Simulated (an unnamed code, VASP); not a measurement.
## WSe2 in VASP and in the unnamed code

Contents of INCAR:

```
  ALGO = Normal
  EDIFF = 1E-6
  EDIFFG = -0.04
  ENCUT = 600
  GGA = PE
  IBRION = 2
  ISIF = 3
  ISMEAR = 0
  ISPIN = 2
  LASPH = True
  LCHARG = False
  LMAXMIX = 4
  LORBIT = 11
  LREAL = False
  LWAVE = False
  MAGMOM = 0.93 -0.07 0.02
  NELM = 150
  NSW = 90
  PREC = Accurate
  SIGMA = 0.1
```

Contents of KPOINTS:

```
k-points
0
Gamma
  4 4 4
```

File POSCAR:

```
WSe2
1.0
    0.0000000000      3.5211012700      3.5211012700
    3.5211012700      0.0000000000      3.5211012700
    3.5211012700      3.5211012700      0.0000000000
W Se
1 2
Direct
    0.5000000000      0.5000000000      0.5000000000
    0.2500000000      0.2500000000      0.2500000000
    0.0000000000      0.0000000000      0.0000000000
```

Input for the unnamed code:

```yaml
crystal:
  lattice:
    - [0.0, 3.52110127, 3.52110127]
    - [3.52110127, 0.0, 3.52110127]
    - [3.52110127, 3.52110127, 0.0]
  atoms:
    - { symbol: W, position: [0.5, 0.5, 0.5] }
    - { symbol: Se, position: [0.25, 0.25, 0.25] }
    - { symbol: Se, position: [0.0, 0.0, 0.0] }
basis:
  ecutwfc: 420
kpoints:
  mp_grid: { grid: [4, 4, 4] }
hamiltonian:
  xc: pbe
scf:
  occupations: { method: gaussian, width: 0.1 }
  lower_state_search: "off"
output:
  forces: true
  stress: true
  eigenvalues: true
  populations: true
magnetization:
  spin_polarized: true
relax:
  adjacent_minimum: "off"
  f_tol: 0.04
  max_steps: 70
  cell: { stress_tol: 0.4 }
```

Alike in both runs: task relaxation of cell and atoms; functional PBE; k mesh 4 × 4 × 4; occupations gaussian, width 0.1 eV; collinear spin.

|  | VASP | unnamed code |
| --- | --- | --- |
| version | VASP 6.6.1 | unnamed code |
| potentials or method | VASP PAW PBE potentials, release 64 (W_sv, Se), cutoff 600 eV | scalar-relativistic, plane waves, PAW |
| valence electrons in the cell | 26 | 46 |

```tsv
	VASP	unnamed code	unnamed code less VASP
gap on the k mesh at the Fermi level, each at its own relaxed structure (eV)	none	none	-
net moment per atom (μB)	0.40	0.40	0.000
size of the moment on the site where the two differ most (μB)	0.96	0.85	-0.112
relaxed volume (Å³/atom)	20.02	19.92	-0.096
relaxed length of the cell vector where the two differ most in proportion (Å)	4.396	4.389	-0.0071
```

Site moments also hang on the region over which each program counts them. A gap of «none» marks a metal or a gap that the smearing closes. VASP's potentials hold 26 valence electrons a cell and the unnamed code's 46, so a difference there can come from the potentials and not from the codes. The unnamed code's warnings: no starting moments.

The k mesh is coarse, so the values compare programs but aren't converged. Spin-orbit coupling is off throughout. Noted on VASP's run: the volume moved by over 15 %.

Cost of the runs:

- unnamed code: 23 s of wall time on 1 thread of an AMD EPYC 7R43 (Zen 3), started by `dft run input.yaml --threads 1 --pin off --max-ram 2560MiB --backend cpu --events-out ev --progress --plain --runs-dir out`.

Each run was timed once on a shared host, so it is rough. The unnamed code's time covers its whole relaxation, of 7 steps. The unnamed code was a development build.
